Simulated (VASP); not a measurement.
# BiTe (R-3m) in VASP: a series of runs

The runs below take BiTe through single point, with PBE.

Program: VASP 6.6.1. These are calculated values, not measurements. Logs are shortened: lines on timing, memory, paths and dates and some standing lists are left out, and cuts for length are marked.

**1. The cell of the first run**

Symmetry: R-3m, No. 166, trigonal system. The conventional cell has a = 4.845 Å, b = 4.845 Å, c = 10.101 Å, α = 90.00°, β = 90.00°, γ = 120.00°. Bi (site symmetry -3m) has 6 Te at 3.27 Å and 6 Bi at 4.38 Å within 4.4 Å. Within 4.4 Å of Te (site symmetry -3m) lie 6 Bi at 3.27 Å and 6 Te at 4.38 Å.

**2. Single point, PBE (strain +0.0150 x Voigt [0, 0, 1, 0, 0, 0])**

INCAR

```
SYSTEM = BiTe
PREC = Accurate
ENCUT = 520
EDIFF = 1E-6
ISMEAR = 0
SIGMA = 0.15
LREAL = .False.
LASPH = .True.
NELM = 80
ALGO = Normal
ISIF = 2
LWAVE = .False.
LCHARG = .False.
GGA = PE
NBANDS = 18
```

KPOINTS

```
regular mesh
0
Gamma
  12 12 12
  0 0 0
```

POSCAR

```
BiTe
1.0
    2.4227077728      1.3987509848      3.3670513338
   -2.4227077728      1.3987509848      3.3670513338
    0.0000000000     -2.7975019696      3.3670513338
Bi Te
1 1
Direct
    0.5000000000      0.5000000000      0.5000000000
    0.0000000000      0.0000000000      0.0000000000
```

Potentials or basis: VASP PAW PBE potentials, release 64 (Bi_d, Te).

Started as:

```
cat potpaw_PBE.64/Bi_d/POTCAR potpaw_PBE.64/Te/POTCAR > POTCAR
mpirun -np 1 vasp_std > vasp.out
```

OUTCAR:

```text
SYSTEM = BiTe
   PREC = Accurate
   ENCUT = 520
   EDIFF = 1E-6
   ISMEAR = 0
   LREAL = .False.
   LASPH = .True.
   NELM = 80
   ISIF = 2
   GGA = PE

 ion  position               nearest neighbor table
   1  0.500  0.500  0.500-   2 3.27   2 3.27   2 3.27   2 3.27   2 3.27   2 3.27
   2  0.000  0.000  0.000-   1 3.27   1 3.27   1 3.27   1 3.27   1 3.27   1 3.27

  LATTYP: Found a trigonal (rhomboedric) cell.
 ALAT       =     4.3775623301
 COS(alpha) =     0.3874135533

  Lattice vectors:

 A1 = (   2.4227077728,   1.3987509848,   3.3670513338)
 A2 = (  -2.4227077728,   1.3987509848,   3.3670513338)
 A3 = (   0.0000000000,  -2.7975019696,   3.3670513338)

Analysis of symmetry for initial positions (statically):
=====================================================================
 Subroutine PRICEL returns:
 Original cell was already a primitive cell.

 Routine SETGRP: Setting up the symmetry group for a
 trigonal (rhombohedral) supercell.

 Subroutine GETGRP returns: Found 12 space group operations
 (whereof 12 operations were pure point group operations)
 out of a pool of 12 trial point group operations.

The static configuration has the point symmetry D_3d.

Analysis of symmetry for dynamics (positions and initial velocities):
=====================================================================
 Subroutine PRICEL returns:
 Original cell was already a primitive cell.

 Routine SETGRP: Setting up the symmetry group for a
 trigonal (rhombohedral) supercell.

 Subroutine GETGRP returns: Found 12 space group operations
 (whereof 12 operations were pure point group operations)
 out of a pool of 12 trial point group operations.

The dynamic configuration has the point symmetry D_3d.

 Subroutine INISYM returns: Found 12 space group operations
 (whereof 12 operations are pure point group operations),
 and found     1 'primitive' translations

----------------------------------------------------------------------------------------

                                     Primitive cell

  volume of cell :      68.4609

  direct lattice vectors                    reciprocal lattice vectors
     2.422707773  1.398750985  3.367051334     0.206380648  0.119153923  0.098998590
    -2.422707773  1.398750985  3.367051334    -0.206380648  0.119153923  0.098998590
     0.000000000 -2.797501970  3.367051334     0.000000000 -0.238307845  0.098998590

  length of vectors
     4.377562330  4.377562330  4.377562330     0.258052998  0.258052998  0.258052998

  position of ions in fractional coordinates (direct lattice)
     0.500000000  0.500000000  0.500000000
     0.000000000  0.000000000  0.000000000

  ion indices of the primitive-cell ions
   primitive index   ion index
                 1           1
                 2           2

----------------------------------------------------------------------------------------

 KPOINTS: regular mesh

Automatic generation of k-mesh.
 Grid dimensions read from file:
 generate k-points for:   12   12   12

 Generating k-lattice:

  Cartesian coordinates                     Fractional coordinates (reciprocal lattice)
     0.017198387  0.009929494  0.008249882     0.083333333 -0.000000000  0.000000000
    -0.017198387  0.009929494  0.008249882    -0.000000000  0.083333333  0.000000000
     0.000000000 -0.019858987  0.008249882     0.000000000  0.000000000  0.083333333

  Length of vectors
     0.021504417  0.021504417  0.021504417

  Shift w.r.t. Gamma in fractional coordinates (k-lattice)
     0.000000000  0.000000000  0.000000000

 Subroutine IBZKPT returns following result:
 ===========================================

 Found    189 irreducible k-points:

 Following reciprocal coordinates:
            Coordinates               Weight
  0.000000  0.000000  0.000000      1.000000
  0.083333  0.000000  0.000000      6.000000
  0.166667  0.000000  0.000000      6.000000
  0.250000  0.000000  0.000000      6.000000
  0.333333  0.000000  0.000000      6.000000
  0.416667  0.000000  0.000000      6.000000
[... 16 lines left out ...]
  0.500000  0.166667  0.000000     12.000000
 -0.416667  0.166667 -0.000000     12.000000
 [... further k-points ...]
   k-points           NKPTS =    189   k-points in BZ     NKDIM =    189   number of bands    NBANDS=     18
   number of dos      NEDOS =    301   number of ions     NIONS =      2
   total plane-waves  NPLWV =  46656
   dimension x,y,z NGX =    36 NGY =   36 NGZ =   36
   dimension x,y,z NGXF=    72 NGYF=   72 NGZF=   72
   ions per type =               1   1
   NGX,Y,Z   is equivalent  to a cutoff of  13.67, 13.67, 13.67 a.u.
   NGXF,Y,Z  is equivalent  to a cutoff of  27.34, 27.34, 27.34 a.u.
 SYSTEM =  BiTe
   PREC   = accura    normal or accurate (medium, high low for compatibility)
   ISTART =      0    job   : 0-new  1-cont  2-samecut
   ICHARG =      2    charge: 1-file 2-atom 10-const
   ISPIN  =      1    spin polarized calculation?
   LNONCOLLINEAR =      F non collinear calculations
   LSORBIT =      F    spin-orbit coupling
   LASPH  =      T    aspherical Exc in radial PAW
   ENCUT  =  520.0 eV  38.22 Ry    6.18 a.u.   8.14  8.14  8.14*2*pi/ulx,y,z
   NELM   =     80;   NELMIN=  2; NELMDL= -5     # of ELM steps
   EDIFF  = 0.1E-05   stopping-criterion for ELM
   LREAL  =      F    real-space projection
[... 7 lines left out ...]
   TEBEG  =    0.0;   TEEND  =   0.0 temperature during run
   PSTRESS=    0.0 pullay stress
   NELECT =      21.0000    total number of electrons
   NUPDOWN=      -1.0000    fix difference up-down
   EMIN   =  10.00;   EMAX   =-10.00  energy-range for DOS
   EFERMI =   0.00;   METHOD = LEGACY
   ISMEAR =     0;   SIGMA  =   0.15  broadening in eV -4-tet -1-fermi 0-gaus
   EFERMI_NEDOS =   21; number of points for ismear=-14 and -15
   IALGO  =     38    algorithm
   IMIX   =      4    mixing-type and parameters
     AMIX     =   0.40;   BMIX     =  1.00
     AMIX_MAG =   1.60;   BMIX_MAG =  1.00
  volume/ion in A,a.u.               =      34.23       231.00
  Fermi-wavevector in a.u.,A,eV,Ry     =   1.104080  2.086408 16.585395  1.218992
  Thomas-Fermi vector in A             =   2.240547
   LORBIT       =      0    0 simple, 1 ext, 2 COOP (PROOUT), +10 PAW based schemes
   GGA     = PE    functional components
   LHFCALC =     F    Hartree Fock is set to
   AEXX    =    0.0000 exact exchange contribution
   IVDW    =     0    specifies the selected vdW correction
   LEPSILON=     F    determine dielectric tensor
   LRPA    =     F    only Hartree local field effects (RPA)
 non-spin polarized calculation
 Gauss-broadening in eV      SIGMA  =   0.15
  energy-cutoff  :      520.00
  volume of cell :       68.46
 maximum number of plane-waves:      1862
 NGX is ok and might be reduce to    36

 number of electron      21.0000006 magnetization

 Free energy of the ion-electron system (eV)
  ---------------------------------------------------
  ext. energy  EPLUGINS =         0.00000000
  ---------------------------------------------------
  free energy    TOTEN  =        -7.18683768 eV

  energy without entropy =       -7.17067765  energy(sigma->0) =       -7.17875766

 E-fermi :   6.5076     XC(G=0):  -9.4067

 val. band max:        6.5058995718   @ k =  -0.2500   0.1667  -0.0000
 cond. band min:       6.5153535462   @ k =  -0.1667   0.5000   0.1667
 fundamental gap:      0.0094539745
 Fermi energy:         6.5075919880

 k-point     1 :       0.0000    0.0000    0.0000
  band No.  band energies     occupation
      1     -16.7175      2.00000
      2     -16.7175      2.00000
      3     -16.7068      2.00000
      4     -16.7068      2.00000
      5     -16.6948      2.00000
      6      -6.8955      2.00000
[... 10 lines left out ...]
     17      12.9313      0.00000
     18      13.3233      0.00000

 k-point     2 :       0.0833    0.0000    0.0000
  band No.  band energies     occupation
      1     -16.7174      2.00000
      2     -16.7173      2.00000
      3     -16.7071      2.00000
      4     -16.7064      2.00000
      5     -16.6947      2.00000
      6      -6.8372      2.00000
[... 10 lines left out ...]
     17      13.0554      0.00000
     18      13.5977      0.00000

 k-point     3 :       0.1667    0.0000    0.0000
  band No.  band energies     occupation
      1     -16.7173      2.00000
      2     -16.7168      2.00000
      3     -16.7081      2.00000
      4     -16.7053      2.00000
      5     -16.6942      2.00000
      6      -6.6633      2.00000
[... 10 lines left out ...]
     17      13.9399      0.00000
     18      14.3728      0.00000

 k-point     4 :       0.2500    0.0000    0.0000
  band No.  band energies     occupation
      1     -16.7173      2.00000
      2     -16.7163      2.00000
      3     -16.7092      2.00000
      4     -16.7040      2.00000
      5     -16.6933      2.00000
      6      -6.3770      2.00000
[... 10 lines left out ...]
     17      14.8790      0.00000
     18      15.4948      0.00000

 k-point     5 :       0.3333    0.0000    0.0000
  band No.  band energies     occupation
      1     -16.7175      2.00000
      2     -16.7159      2.00000
      3     -16.7102      2.00000
      4     -16.7030      2.00000
      5     -16.6920      2.00000
      6      -5.9845      2.00000
[... 10 lines left out ...]
     17      15.2317      0.00000
     18      16.2772      0.00000

 k-point     6 :       0.4167    0.0000    0.0000
  band No.  band energies     occupation
      1     -16.7177      2.00000
      2     -16.7159      2.00000
      3     -16.7107      2.00000
      4     -16.7024      2.00000
      5     -16.6907      2.00000
      6      -5.4972      2.00000
[... 307 lines left out ...]
 k-point    21 :       0.3333    0.1667    0.0000
  band No.  band energies     occupation
      1     -16.7193      2.00000
      2     -16.7156      2.00000
      3     -16.7093      2.00000
      4     -16.7011      2.00000
      5     -16.6925      2.00000
      6      -6.0504      2.00000
[... 10 lines left out ...]
     17      14.6511      0.00000
     18      15.3081      0.00000

 k-point    22 :       0.4167    0.1667    0.0000
  band No.  band energies     occupation
      1     -16.7193      2.00000
      2     -16.7158      2.00000
      3     -16.7097      2.00000
      4     -16.7007      2.00000
      5     -16.6912      2.00000
      6      -5.6460      2.00000
[... 10 lines left out ...]
     17      15.8698      0.00000
     18      16.1583      0.00000

 k-point    23 :       0.5000    0.1667    0.0000
  band No.  band energies     occupation
      1     -16.7187      2.00000
      2     -16.7163      2.00000
      3     -16.7097      2.00000
      4     -16.7008      2.00000
      5     -16.6906      2.00000
      6      -5.1723      2.00000
[... 10 lines left out ...]
     17      16.1851      0.00000
     18      17.0033      0.00000

 k-point    24 :      -0.4167    0.1667   -0.0000
  band No.  band energies     occupation
      1     -16.7179      2.00000
      2     -16.7166      2.00000
      3     -16.7096      2.00000
      4     -16.7013      2.00000
      5     -16.6910      2.00000
      6      -5.0242      2.00000
[... 10 lines left out ...]
     17      15.5300      0.00000
     18      16.1403      0.00000

 [... further k-points ...]

------------------------ aborting loop because EDIFF is reached ----------------------------------------

  FORCE on cell =-STRESS in cart. coord.  units (eV):
  Direction    XX          YY          ZZ          XY          YZ          ZX
  --------------------------------------------------------------------------------------
  -------------------------------------------------------------------------------------
  Total       -0.2718733     -0.2718733     -0.2803291      0.0000000     -0.0000000      0.0000000
  in kB       -6.3626007     -6.3626007     -6.5604900      0.0000000     -0.0000000      0.0000000
  external PRESSURE =      -6.4285638 kB  Pullay stress =       0.0000000 kB

 VOLUME and BASIS-vectors are now :
 -----------------------------------------------------------------------------
  energy-cutoff  :      520.00
  volume of cell :       68.46
      direct lattice vectors                 reciprocal lattice vectors
     2.422707773  1.398750985  3.367051334     0.206380648  0.119153923  0.098998590
    -2.422707773  1.398750985  3.367051334    -0.206380648  0.119153923  0.098998590
     0.000000000 -2.797501970  3.367051334     0.000000000 -0.238307845  0.098998590

 POSITION                                       TOTAL-FORCE (eV/Angst)
 -----------------------------------------------------------------------------------
      0.00000      0.00000      5.05058         0.000000     -0.000000     -0.000000
      0.00000      0.00000      0.00000         0.000000      0.000000      0.000000
 -----------------------------------------------------------------------------------
    total drift:                               -0.000000     -0.000000      0.000000

  FREE ENERGIE OF THE ION-ELECTRON SYSTEM (eV)
  ---------------------------------------------------
  free  energy   TOTEN  =        -7.1868376811 eV

  energy  without entropy=       -7.1706776450  energy(sigma->0) =       -7.17875766
```

Wall time 69 s (1 thread of Intel Xeon 6975P-C (Granite Rapids), shared host); peak memory 0.38 GiB.

What came out:

- Free energy: -7.1868 eV
- Pressure: -0.6 GPa
- Band gap on the k mesh: zero (an odd number of electrons rules out a gap without spin polarisation)

Caveat: the cell differs from its parent crystal (strain +0.0150 x Voigt [0, 0, 1, 0, 0, 0]); spin-orbit coupling is left out, which moves the levels of the heavy elements; an odd number of electrons without spin polarisation forces a metal; a magnetic or distorted state may lie lower.

**3. Single point, PBE (strain +0.0450 x Voigt [0, 0, 1, 0, 0, 0])**

INCAR

```
SYSTEM = BiTe
  ALGO = Normal
  EDIFF = 1E-6
  ENCUT = 520
  GGA = PE
  ISIF = 2
  ISMEAR = 0
  LASPH = .True.
  LCHARG = .False.
  LREAL = .False.
  LWAVE = .False.
  NBANDS = 18
  NELM = 80
  PREC = Accurate
  SIGMA = 0.15
```

KPOINTS

```
k-points
0
Gamma
  12 12 12
  0 0 0
```

POSCAR

```
BiTe
1.0
    2.4227077728      1.3987509848      3.4665700925
   -2.4227077728      1.3987509848      3.4665700925
    0.0000000000     -2.7975019696      3.4665700925
Bi Te
1 1
Direct
    0.5000000000      0.5000000000      0.5000000000
    0.0000000000      0.0000000000      0.0000000000
```

Potentials or basis: VASP PAW PBE potentials, release 64 (Bi_d, Te).

Started as:

```
cat potpaw_PBE.64/Bi_d/POTCAR potpaw_PBE.64/Te/POTCAR > POTCAR
mpirun -np 1 vasp_std > vasp.out
```

OUTCAR:

```text
SYSTEM = BiTe
   EDIFF = 1E-6
   ENCUT = 520
   GGA = PE
   ISIF = 2
   ISMEAR = 0
   LASPH = .True.
   LREAL = .False.
   NELM = 80
   PREC = Accurate

 ion  position               nearest neighbor table
   1  0.500  0.500  0.500-   2 3.29   2 3.29   2 3.29   2 3.29   2 3.29   2 3.29
   2  0.000  0.000  0.000-   1 3.29   1 3.29   1 3.29   1 3.29   1 3.29   1 3.29

  LATTYP: Found a trigonal (rhomboedric) cell.
 ALAT       =     4.4545623215
 COS(alpha) =     0.4084084224

  Lattice vectors:
[... 692 lines left out ...]

------------------------ aborting loop because EDIFF is reached ----------------------------------------

  FORCE on cell =-STRESS in cart. coord.  units (eV):
  Direction    XX          YY          ZZ          XY          YZ          ZX
  --------------------------------------------------------------------------------------
  -------------------------------------------------------------------------------------
  Total       -0.7370666     -0.7370666     -0.6928582      0.0000000      0.0000000      0.0000000
  in kB      -16.7542365    -16.7542365    -15.7493366      0.0000000      0.0000000      0.0000000
  external PRESSURE =     -16.4192699 kB  Pullay stress =       0.0000000 kB

 VOLUME and BASIS-vectors are now :
 -----------------------------------------------------------------------------
  energy-cutoff  :      520.00
  volume of cell :       70.48
      direct lattice vectors                 reciprocal lattice vectors
     2.422707773  1.398750985  3.466570093     0.206380648  0.119153923  0.096156525
    -2.422707773  1.398750985  3.466570093    -0.206380648  0.119153923  0.096156525
     0.000000000 -2.797501970  3.466570093     0.000000000 -0.238307845  0.096156525

 POSITION                                       TOTAL-FORCE (eV/Angst)
 -----------------------------------------------------------------------------------
      0.00000      0.00000      5.19986         0.000000     -0.000000      0.000000
      0.00000      0.00000      0.00000        -0.000000      0.000000     -0.000000
 -----------------------------------------------------------------------------------
    total drift:                               -0.000000     -0.000000      0.000000

  FREE ENERGIE OF THE ION-ELECTRON SYSTEM (eV)
  ---------------------------------------------------
  free  energy   TOTEN  =        -7.1731630364 eV

  energy  without entropy=       -7.1541234170  energy(sigma->0) =       -7.16364323
```

OSZICAR:

```text
N       E                     dE             d eps       ncg     rms          rms(c)
DAV:   1     0.156879042249E+03    0.15688E+03   -0.98633E+03  6812   0.111E+03
DAV:   2     0.501675811266E+01   -0.15186E+03   -0.14780E+03  7248   0.301E+02
DAV:   3    -0.686455880738E+01   -0.11881E+02   -0.11757E+02  8206   0.887E+01
DAV:   4    -0.720252575698E+01   -0.33797E+00   -0.33748E+00  8624   0.160E+01
DAV:   5    -0.721469636519E+01   -0.12171E-01   -0.12170E-01  9104   0.283E+00    0.561E+00
DAV:   6    -0.716857886756E+01    0.46117E-01   -0.16044E-01  9748   0.228E+00    0.346E+00
DAV:   7    -0.717273670178E+01   -0.41578E-02   -0.30989E-02  7778   0.859E-01    0.808E-01
DAV:   8    -0.717301346195E+01   -0.27676E-03   -0.38626E-03  8076   0.419E-01    0.140E-01
DAV:   9    -0.717315985888E+01   -0.14640E-03   -0.48495E-04  8004   0.136E-01    0.562E-02
DAV:  10    -0.717316164571E+01   -0.17868E-05   -0.24099E-05  8836   0.294E-02    0.372E-02
DAV:  11    -0.717316391254E+01   -0.22668E-05   -0.24769E-05  7710   0.377E-02    0.473E-03
DAV:  12    -0.717316303640E+01    0.87614E-06   -0.45526E-06  7654   0.172E-02
   1 F= -.71731630E+01 E0= -.71636432E+01  d E =-.190396E-01
```

stdout:

```text
POSCAR found type information on POSCAR BiTe
 POSCAR found :  2 types and       2 ions
 scaLAPACK will be used
 LDA part: xc-table for (Slater+PW92), standard interpolation
 POSCAR, INCAR and KPOINTS ok, starting setup
 FFT: planning ... GRIDC
 FFT: planning ... GRID_SOFT
 FFT: planning ... GRID
 WAVECAR not read
 entering main loop
```

It took 85 s on 1 thread of Intel Xeon 6975P-C (Granite Rapids), shared host; peak memory 0.38 GiB.

Results:

* Free energy: -7.1732 eV
* Pressure: -1.6 GPa
* Band gap on the k mesh: zero (an odd number of electrons rules out a gap without spin polarisation)

Levels at points of the mesh, in eV from the Fermi level:
```tsv
k point	band 7	band 8	band 9	band 10	band 11	band 12	band 13	band 14
(0.00, 0.00, 0.00)	-8.38	-2.74	-2.74	-1.75	1.81	2.28	2.28	4.27
(0.50, 0.00, 0.00)	-11.21	-1.83	-1.78	-1.23	-0.89	-0.58	0.05	6.87
(0.50, 0.50, 0.00)	-9.97	-5.36	-4.19	-3.35	2.47	3.04	3.43	4.42
(0.50, 0.50, 0.50)	-10.93	-2.17	-2.17	-2.06	-1.34	-1.04	-1.04	7.66
```

Caveat: the cell differs from its parent crystal (strain +0.0450 x Voigt [0, 0, 1, 0, 0, 0]); spin-orbit coupling is left out, which moves the levels of the heavy elements; an odd number of electrons without spin polarisation forces a metal; a magnetic or distorted state may lie lower.
